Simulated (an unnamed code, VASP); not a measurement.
## Two plane-wave programs on Co

INCAR

```
SYSTEM = Co
PREC = Accurate
ENCUT = 520
EDIFF = 1E-6
ISMEAR = -1
SIGMA = 0.05
LREAL = .False.
LASPH = .True.
NELM = 150
ALGO = Normal
ISIF = 2
LWAVE = .False.
LCHARG = .False.
ISPIN = 2
MAGMOM = 1.546
LORBIT = 11
LMAXMIX = 4
NBANDS = 14
```

KPOINTS

```
Automatic mesh
0
Gamma
  16 16 16
  0 0 0
```

File POSCAR:

```
Co
1.0
    2.1932630524      0.0000000000      0.0000000000
    0.0000000000      2.1932630524      0.0000000000
    0.0000000000      0.0000000000      2.1932630524
Co
1
Direct
    0.0000000000      0.0000000000      0.0000000000
```

Input for the unnamed code:

```yaml
crystal:
  lattice:
    - [2.1932630524, 0.0, 0.0]
    - [0.0, 2.1932630524, 0.0]
    - [0.0, 0.0, 2.1932630524]
  atoms:
    - { symbol: Co, position: [0.0, 0.0, 0.0], spin: 1.546 }
hamiltonian:
  xc: lda
  pseudopotentials:
    kind: paw
    paw:
      Co: "pseudopotentials/Co.paw"
basis:
  ecutwfc: 420
  fft_grid_basis: typed
kpoints:
  mp_grid: { grid: [16, 16, 16], shift: [0, 0, 0] }
magnetization:
  spin_polarized: true
scf:
  occupations: { method: fermi_dirac, width: 0.05 }
  lower_state_search: "off"
output:
  stress: true
  write_density: true
  write_potential: true
  elf: true
  volumetric_format: npy
```

Alike in both runs: task single point; functional LDA; k mesh 16 × 16 × 16; occupations fermi-dirac, width 0.05 eV; collinear spin.

|  | VASP | unnamed code |
| --- | --- | --- |
| version | VASP 6.6.1 | unnamed code |
| potentials or method | VASP PAW LDA potentials, release 64 (Co), cutoff 520 eV | plane waves (420 eV) with PAW, scalar-relativistic |
| valence electrons in the cell | 9 | 17 |

VASP gave:

| Quantity | Value |
| --- | --- |
| pressure (GPa) | 17.7 |
| net moment per atom (μB) | 1.37 |
| size of the moment on the site where the two differ most (μB) | 1.36 |

Task: What did the unnamed code give for the same quantities?

Result: Pressure (GPa): 19.7; net moment per atom (μB): 1.42; size of the moment on the site where the two differ most (μB): 1.40.

LDA's correlation is that of Perdew and Zunger in VASP and of Perdew and Wang (1992) in the unnamed code. Site moments also hang on the region over which each program counts them. VASP's potentials hold 9 valence electrons a cell and the unnamed code's 17, so a difference there can come from the potentials and not from the codes.

How long it took:

- unnamed code: 2.7 s of wall time on 2 threads of an Arm Neoverse V2.

Each time is that of a single run on a shared host, so it is rough. A run may also have computed things that aren't shown. The unnamed code was a development build.
